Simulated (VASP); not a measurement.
The system is CdI2.

```
Cd I
1.0
     4.24768    0.00000    0.00000
    -2.12384    3.67860    0.00000
     0.00000    0.00000    7.10370
Cd I
1 2
Direct
  0.00000 0.00000 0.00000
  0.33333 0.66667 0.23874
  0.66667 0.33333 0.76126
```

* Program: VASP 6.6.1
* Task: relaxation of shape and atoms at fixed volume
* Functional: r2SCAN
* Potentials or basis: VASP PAW PBE potentials, release 64 (Cd, I)
* Cutoff: 550 eV
* k mesh: 6 × 6 × 4
* Occupations: gaussian, width 0.02 eV
* Spin: no spin polarisation

At the start: pressure 1.2 GPa; volume 37.00 Å³/atom.

Task: Where does the relaxation end?

Result: Over 6 steps the energy falls by 3.1 meV/atom; space group P-3m1 (No. 164, to 0.1 Å) before and after.

Step by step:
```csv
step,energy change (eV),largest force (eV/Å),pressure (GPa),volume (Å³)
1,0.0000,0.2078,1.17,111.00
2,-0.0036,0.1510,0.99,111.00
3,-0.0079,0.0145,0.47,111.00
4,-0.0079,0.0060,0.49,111.00
5,-0.0088,0.0030,0.45,111.00
6,-0.0093,0.0005,0.38,111.00
```

Final structure:
```xyz
3
Lattice="4.2741 0.0000 0.0000 -2.1371 3.7015 0.0000 0.0000 0.0000 7.0160" Properties=species:S:1:pos:R:3 pbc="T T T"
Cd   -2.1371    3.7015    0.0000
I     0.0000    2.4677    1.7185
I     2.1371    1.2338    5.2974
```

Caveat: the PAW data sets were made with another functional, which shifts forces and pressure a little.

The r2SCAN cell relaxation behind this (3 atoms in its input) took 34 min of wall time on one MPI rank of virtual AMD Turin. The command was `mpirun -np 1 vasp_std > vasp.out`. The host was shared with other jobs, which can slow a run.
